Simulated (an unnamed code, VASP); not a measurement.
**Cr in VASP and in the unnamed code**

```
Cr
1.0
     4.26248    0.00000    0.00000
    -2.13124    3.69142    0.00000
     0.00000    0.00000    2.30540
Cr
3
Direct
  0.00000 0.00000 0.00000
  0.33333 0.66667 0.50000
  0.66667 0.33333 0.50000
```

Alike in both runs: task single point; functional RPBE; k mesh 10 × 10 × 15; occupations fermi-dirac, width 0.05 eV; collinear spin.

|  | VASP | unnamed code |
| --- | --- | --- |
| version | VASP 6.6.1 | unnamed code |
| potentials or method | VASP PAW PBE potentials, release 64 (Cr_pv) | plane waves (420 eV) with PAW, scalar-relativistic |
| plane-wave cutoff (eV) | 500 | 420 |
| valence electrons in the cell | 36 | 42 |

VASP gave:

| Item | Value |
| --- | --- |
| pressure (GPa) | -0.2 |
| traceless stress, the component that is largest in VASP (GPa) | 0.66 |
| net moment per atom (μB) | 0.06 |
| size of the moment on the site where the two differ most (μB) | 0.09 |

Task: Estimate the unnamed code's values.

Result: Pressure (GPa): 0.2; traceless stress, the component that is largest in VASP (GPa): 0.67; net moment per atom (μB): 0.08; size of the moment on the site where the two differ most (μB): 0.11.

VASP's potentials were made for PBE, not for RPBE. Site moments also hang on the region over which each program counts them. The functional is the same, so the differences come from potentials, cutoffs and numerics. VASP's potentials hold 36 valence electrons a cell and the unnamed code's 42, so a difference there can come from the potentials and not from the codes.

How long it took:

|  | VASP | unnamed code |
| --- | --- | --- |
| wall time | not given | 16 s |
| run on | 1 core | 2 threads |
| processor | virtual AMD Turin | Arm Neoverse V1 |
| launch command | `mpirun -np 1 vasp_std > vasp.out` | not recorded |

Each run was timed once on a shared host, so it is rough. A run may also have computed things that aren't shown. The unnamed code was a development build.
